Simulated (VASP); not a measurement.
# MgSe (lda) (F-43m) in VASP: notebook

The runs below take MgSe (lda) through single point, with LDA.

All numbers are computed with VASP 6.6.1; they aren't measurements. Logs are shortened: lines on timing, memory, paths and dates and some standing lists are left out, and cuts for length are marked.

### Step 1. The cell of the first run

It takes space group F-43m (No. 216, cubic). Conventional cell: a = 5.910 Å, b = 5.910 Å, c = 5.910 Å, α = 90.00°, β = 90.00°, γ = 90.00°. Within 3.4 Å of Mg (site symmetry -43m) lie 4 Se at 2.56 Å. Se (site symmetry -43m) has 4 Mg at 2.56 Å within 3.4 Å.

### Step 2. Single point, LDA

INCAR reads:

```
PREC = Accurate ; ENCUT = 600
EDIFF = 1E-6 ; ISMEAR = 0
SIGMA = 0.1 ; LREAL = F
LASPH = T ; NELM = 120
ALGO = Normal ; ISIF = 2
LWAVE = F ; LCHARG = F
NBANDS = 11 ; GGA_COMPAT = F
```

KPOINTS reads:

```
Automatic mesh
0
Gamma
  6 6 6
```

POSCAR reads:

```
MgSe
1.0
    0.0000000000      2.9550000000      2.9550000000
    2.9550000000      0.0000000000      2.9550000000
    2.9550000000      2.9550000000      0.0000000000
Mg Se
1 1
Direct
    0.0000000000      0.0000000000      0.0000000000
    0.2500000000      0.2500000000      0.2500000000
```

Potentials or basis: VASP PAW LDA potentials, release 64 (Mg, Se).

Run with:

```console
> cat potpaw_LDA.64/Mg/POTCAR potpaw_LDA.64/Se/POTCAR > POTCAR
> mpirun -np 1 vasp_std > vasp.out
```

OUTCAR:

```text
PREC = Accurate
   ENCUT = 600
   EDIFF = 1E-6
   ISMEAR = 0
   LREAL = F
   LASPH = T
   NELM = 120
   ISIF = 2

 ion  position               nearest neighbor table
   1  0.000  0.000  0.000-   2 2.56   2 2.56   2 2.56   2 2.56
   2  0.250  0.250  0.250-   1 2.56   1 2.56   1 2.56   1 2.56

  LATTYP: Found a face centered cubic cell.
 ALAT       =     5.9100000000

  Lattice vectors:

 A1 = (   0.0000000000,   2.9550000000,   2.9550000000)
 A2 = (   2.9550000000,   0.0000000000,   2.9550000000)
 A3 = (   2.9550000000,   2.9550000000,   0.0000000000)

Analysis of symmetry for initial positions (statically):
=====================================================================
 Subroutine PRICEL returns:
 Original cell was already a primitive cell.

 Routine SETGRP: Setting up the symmetry group for a
 face centered cubic supercell.

 Subroutine GETGRP returns: Found 24 space group operations
 (whereof 24 operations were pure point group operations)
 out of a pool of 48 trial point group operations.

The static configuration has the point symmetry T_d .

Analysis of symmetry for dynamics (positions and initial velocities):
=====================================================================
 Subroutine PRICEL returns:
 Original cell was already a primitive cell.

 Routine SETGRP: Setting up the symmetry group for a
 face centered cubic supercell.

 Subroutine GETGRP returns: Found 24 space group operations
 (whereof 24 operations were pure point group operations)
 out of a pool of 48 trial point group operations.

The dynamic configuration has the point symmetry T_d .

 Subroutine INISYM returns: Found 24 space group operations
 (whereof 24 operations are pure point group operations),
 and found     1 'primitive' translations

----------------------------------------------------------------------------------------

                                     Primitive cell

  volume of cell :      51.6063

  direct lattice vectors                    reciprocal lattice vectors
     0.000000000  2.955000000  2.955000000    -0.169204738  0.169204738  0.169204738
     2.955000000  0.000000000  2.955000000     0.169204738 -0.169204738  0.169204738
     2.955000000  2.955000000  0.000000000     0.169204738  0.169204738 -0.169204738

  length of vectors
     4.179001077  4.179001077  4.179001077     0.293071203  0.293071203  0.293071203

  position of ions in fractional coordinates (direct lattice)
     0.000000000  0.000000000  0.000000000
     0.250000000  0.250000000  0.250000000

  ion indices of the primitive-cell ions
   primitive index   ion index
                 1           1
                 2           2

----------------------------------------------------------------------------------------

 KPOINTS: Automatic mesh

Automatic generation of k-mesh.
 Grid dimensions read from file:
 generate k-points for:    6    6    6

 Generating k-lattice:

  Cartesian coordinates                     Fractional coordinates (reciprocal lattice)
    -0.028200790  0.028200790  0.028200790     0.166666667  0.000000000  0.000000000
     0.028200790 -0.028200790  0.028200790     0.000000000  0.166666667  0.000000000
     0.028200790  0.028200790 -0.028200790     0.000000000  0.000000000  0.166666667

  Length of vectors
     0.048845200  0.048845200  0.048845200

  Shift w.r.t. Gamma in fractional coordinates (k-lattice)
     0.000000000  0.000000000  0.000000000

 Subroutine IBZKPT returns following result:
 ===========================================

 Found     16 irreducible k-points:

 Following reciprocal coordinates:
            Coordinates               Weight
  0.000000  0.000000  0.000000      1.000000
  0.166667  0.000000  0.000000      8.000000
  0.333333  0.000000  0.000000      8.000000
  0.500000  0.000000  0.000000      4.000000
  0.166667  0.166667  0.000000      6.000000
  0.333333  0.166667  0.000000     24.000000
[... 8 lines left out ...]
 -0.333333  0.333333  0.166667     24.000000
 -0.333333  0.500000  0.166667     12.000000
   k-points           NKPTS =     16   k-points in BZ     NKDIM =     16   number of bands    NBANDS=     11
   number of dos      NEDOS =    301   number of ions     NIONS =      2
   total plane-waves  NPLWV =  46656
   dimension x,y,z NGX =    36 NGY =   36 NGZ =   36
   dimension x,y,z NGXF=    72 NGYF=   72 NGZF=   72
   ions per type =               1   1
   NGX,Y,Z   is equivalent  to a cutoff of  14.32, 14.32, 14.32 a.u.
   NGXF,Y,Z  is equivalent  to a cutoff of  28.64, 28.64, 28.64 a.u.
 SYSTEM =  unknown system
   PREC   = accura    normal or accurate (medium, high low for compatibility)
   ISTART =      0    job   : 0-new  1-cont  2-samecut
   ICHARG =      2    charge: 1-file 2-atom 10-const
   ISPIN  =      1    spin polarized calculation?
   LNONCOLLINEAR =      F non collinear calculations
   LSORBIT =      F    spin-orbit coupling
   LASPH  =      T    aspherical Exc in radial PAW
   ENCUT  =  600.0 eV  44.10 Ry    6.64 a.u.   8.35  8.35  8.35*2*pi/ulx,y,z
   NELM   =    120;   NELMIN=  2; NELMDL= -5     # of ELM steps
   EDIFF  = 0.1E-05   stopping-criterion for ELM
   LREAL  =      F    real-space projection
   EDIFFG = 0.1E-04   stopping-criterion for IOM
   NSW    =      0    number of steps for IOM
   IBRION =     -1    ionic relax: 0-MD 1-quasi-New 2-CG
   NFREE  =      0    steps in history (QN), initial steepest desc. (CG)
   ISIF   =      2    stress and relaxation
   ISYM   =      2    0-nonsym 1-usesym 2-fastsym
   POTIM  = 0.5000    time-step for ionic-motion
   TEBEG  =    0.0;   TEEND  =   0.0 temperature during run
   PSTRESS=    0.0 pullay stress
   NELECT =       8.0000    total number of electrons
   NUPDOWN=      -1.0000    fix difference up-down
   EMIN   =  10.00;   EMAX   =-10.00  energy-range for DOS
   EFERMI =   0.00;   METHOD = LEGACY
   ISMEAR =     0;   SIGMA  =   0.10  broadening in eV -4-tet -1-fermi 0-gaus
   EFERMI_NEDOS =   21; number of points for ismear=-14 and -15
   IALGO  =     38    algorithm
   IMIX   =      4    mixing-type and parameters
     AMIX     =   0.40;   BMIX     =  1.00
     AMIX_MAG =   1.60;   BMIX_MAG =  1.00
  volume/ion in A,a.u.               =      25.80       174.13
  Fermi-wavevector in a.u.,A,eV,Ry     =   0.879436  1.661892 10.522839  0.773407
  Thomas-Fermi vector in A             =   1.999659
   LORBIT       =      0    0 simple, 1 ext, 2 COOP (PROOUT), +10 PAW based schemes
   GGA     = CA    functional components
   LHFCALC =     F    Hartree Fock is set to
   AEXX    =    0.0000 exact exchange contribution
   IVDW    =     0    specifies the selected vdW correction
   LEPSILON=     F    determine dielectric tensor
   LRPA    =     F    only Hartree local field effects (RPA)
 non-spin polarized calculation
 Gauss-broadening in eV      SIGMA  =   0.10
  energy-cutoff  :      600.00
  volume of cell :       51.61
 maximum number of plane-waves:      1759
 NGX is ok and might be reduce to    36
   NGX = 17   NGY = 17   NGZ = 17

 number of electron       8.0000000 magnetization

 Free energy of the ion-electron system (eV)
  ---------------------------------------------------
  ext. energy  EPLUGINS =         0.00000000
  ---------------------------------------------------
  free energy    TOTEN  =        -8.46547465 eV

  energy without entropy =       -8.46547465  energy(sigma->0) =       -8.46547465

 E-fermi :   1.1111     XC(G=0):  -8.5860

 val. band max:        0.6839628897   @ k =   0.0000   0.0000   0.0000
 cond. band min:       3.1631943669   @ k =   0.0000   0.0000   0.0000
 fundamental gap:      2.4792314771
 Fermi energy:         1.1111417706

 k-point     1 :       0.0000    0.0000    0.0000
  band No.  band energies     occupation
      1     -11.0192      2.00000
      2       0.6840      2.00000
      3       0.6840      2.00000
      4       0.6840      2.00000
      5       3.1632      0.00000
      6       7.7142      0.00000
      7       7.7142      0.00000
      8       7.7142      0.00000
      9      10.9689      0.00000
     10      10.9689      0.00000
     11      12.1818      0.00000

 k-point     2 :       0.1667    0.0000    0.0000
  band No.  band energies     occupation
      1     -10.8877      2.00000
      2      -0.5572      2.00000
      3       0.5788      2.00000
      4       0.5788      2.00000
      5       4.2832      0.00000
      6       7.5180      0.00000
      7       7.9726      0.00000
      8       7.9726      0.00000
      9      10.2350      0.00000
     10      10.2350      0.00000
     11      11.9056      0.00000

 k-point     3 :       0.3333    0.0000    0.0000
  band No.  band energies     occupation
      1     -10.5970      2.00000
      2      -2.0474      2.00000
      3       0.3906      2.00000
      4       0.3906      2.00000
      5       4.8321      0.00000
      6       7.7768      0.00000
      7       7.7768      0.00000
      8       8.2852      0.00000
      9      11.0992      0.00000
     10      11.0992      0.00000
     11      11.2745      0.00000

 k-point     4 :       0.5000    0.0000    0.0000
  band No.  band energies     occupation
      1     -10.4343      2.00000
      2      -2.6456      2.00000
      3       0.3056      2.00000
      4       0.3056      2.00000
      5       4.7665      0.00000
      6       7.5176      0.00000
      7       7.5176      0.00000
      8       8.7379      0.00000
      9      12.1259      0.00000
     10      13.5093      0.00000
     11      13.5093      0.00000
[... 127 lines left out ...]
 k-point    14 :       0.5000    0.3333    0.1667
  band No.  band energies     occupation
      1     -10.3988      2.00000
      2      -1.9836      2.00000
      3      -0.7717      2.00000
      4      -0.1039      2.00000
      5       5.7562      0.00000
      6       6.8458      0.00000
      7       7.3929      0.00000
      8       9.7836      0.00000
      9      10.5657      0.00000
     10      12.9063      0.00000
     11      14.3973      0.00000

 k-point    15 :      -0.3333    0.3333    0.1667
  band No.  band energies     occupation
      1     -10.2885      2.00000
      2      -2.0876      2.00000
      3      -1.1406      2.00000
      4      -0.3223      2.00000
      5       5.8888      0.00000
      6       6.8268      0.00000
      7       8.4416      0.00000
      8       9.2571      0.00000
      9      10.6879      0.00000
     10      12.7321      0.00000
     11      14.3569      0.00000

 k-point    16 :      -0.3333    0.5000    0.1667
  band No.  band energies     occupation
      1     -10.2386      2.00000
      2      -2.0643      2.00000
      3      -1.0184      2.00000
      4      -0.7102      2.00000
      5       5.1050      0.00000
      6       6.7126      0.00000
      7       9.0522      0.00000
      8       9.4811      0.00000
      9      12.0411      0.00000
     10      13.5653      0.00000
     11      14.2487      0.00000

------------------------ aborting loop because EDIFF is reached ----------------------------------------

  FORCE on cell =-STRESS in cart. coord.  units (eV):
  Direction    XX          YY          ZZ          XY          YZ          ZX
  --------------------------------------------------------------------------------------
  -------------------------------------------------------------------------------------
  Total       -0.3540142     -0.3540142     -0.3540142      0.0000000      0.0000000      0.0000000
  in kB      -10.9907878    -10.9907878    -10.9907878      0.0000000      0.0000000      0.0000000
  external PRESSURE =     -10.9907878 kB  Pullay stress =       0.0000000 kB

 VOLUME and BASIS-vectors are now :
 -----------------------------------------------------------------------------
  energy-cutoff  :      600.00
  volume of cell :       51.61
      direct lattice vectors                 reciprocal lattice vectors
     0.000000000  2.955000000  2.955000000    -0.169204738  0.169204738  0.169204738
     2.955000000  0.000000000  2.955000000     0.169204738 -0.169204738  0.169204738
     2.955000000  2.955000000  0.000000000     0.169204738  0.169204738 -0.169204738

 POSITION                                       TOTAL-FORCE (eV/Angst)
 -----------------------------------------------------------------------------------
      0.00000      0.00000      0.00000        -0.000000     -0.000000     -0.000000
      1.47750      1.47750      1.47750         0.000000      0.000000      0.000000
 -----------------------------------------------------------------------------------
    total drift:                                0.000000      0.000000      0.000000

  FREE ENERGIE OF THE ION-ELECTRON SYSTEM (eV)
  ---------------------------------------------------
  free  energy   TOTEN  =        -8.4654746508 eV

  energy  without entropy=       -8.4654746508  energy(sigma->0) =       -8.46547465
```

It took 10 s on 1 thread of Intel Xeon Platinum 8488C (Sapphire Rapids), shared host; peak memory 0.17 GiB.

Results:

| Item | Value |
| --- | --- |
| Free energy | -8.4655 eV |
| Pressure | -1.1 GPa |
| Band gap on the k mesh | 2.48 eV, direct |

Levels at points of the mesh, in eV from the valence-band top:
| k point | band 2 | band 3 | band 4 | band 5 | band 6 | band 7 |
| --- | --- | --- | --- | --- | --- | --- |
| (0.00, 0.00, 0.00) | 0.00 | 0.00 | 0.00 | 2.48 | 7.03 | 7.03 |
| (0.50, 0.00, 0.00) | -3.33 | -0.38 | -0.38 | 4.08 | 6.83 | 6.83 |
| (0.50, 0.50, 0.00) | -3.04 | -1.15 | -1.15 | 3.25 | 4.75 | 10.65 |

### Step 3. Single point, LDA

This run uses another cell than the first one, of 25.30 Å³/atom, 0.981 times its volume.

INCAR reads:

```
SYSTEM = MgSe
PREC = Accurate
ENCUT = 600
EDIFF = 1E-6
ISMEAR = 0
SIGMA = 0.02
LREAL = .False.
LASPH = .True.
NELM = 120
ALGO = Normal
ISIF = 2
LWAVE = .False.
LCHARG = .True.
GGA = CA
LELF = .True.
LVHAR = .True.
NBANDS = 11
GGA_COMPAT = .False.
```

KPOINTS reads:

```
regular mesh
0
Gamma
  8 8 8
  0 0 0
```

POSCAR reads:

```
MgSe
1.0
    0.0000000000      2.9357681400      2.9357681400
    2.9357681400      0.0000000000      2.9357681400
    2.9357681400      2.9357681400      0.0000000000
Mg Se
1 1
Direct
    0.0000000000      0.0000000000      0.0000000000
    0.2500000000      0.2500000000      0.2500000000
```

Potentials or basis: VASP PAW LDA potentials, release 64 (Mg, Se).

Run with:

```console
> cat potpaw_LDA.64/Mg/POTCAR potpaw_LDA.64/Se/POTCAR > POTCAR
> mpirun -np 1 vasp_std > vasp.out
```

It took 17 s on 1 thread of Intel Xeon Platinum 8488C (Sapphire Rapids), shared host; peak memory 0.18 GiB.

The run converged. Its results:

| Item | Value |
| --- | --- |
| Free energy | -8.4706 eV |
| Pressure | -0.2 GPa |
| Band gap on the k mesh | 2.57 eV, direct |

Levels at points of the mesh, in eV from the valence-band top:
```
           k point  band 1  band 2  band 3  band 4  band 5  band 6  band 7  band 8  band 9
(0.00, 0.00, 0.00)  -11.77    0.00    0.00    0.00    2.57    7.08    7.08    7.08   10.33
(0.50, 0.00, 0.00)  -11.16   -3.40   -0.39   -0.39    4.15    6.86    6.86    8.13   11.58
(0.50, 0.50, 0.00)  -10.96   -3.10   -1.18   -1.18    3.23    4.78   10.83   11.33   11.33
```

(Continued in part 2 of 2.)
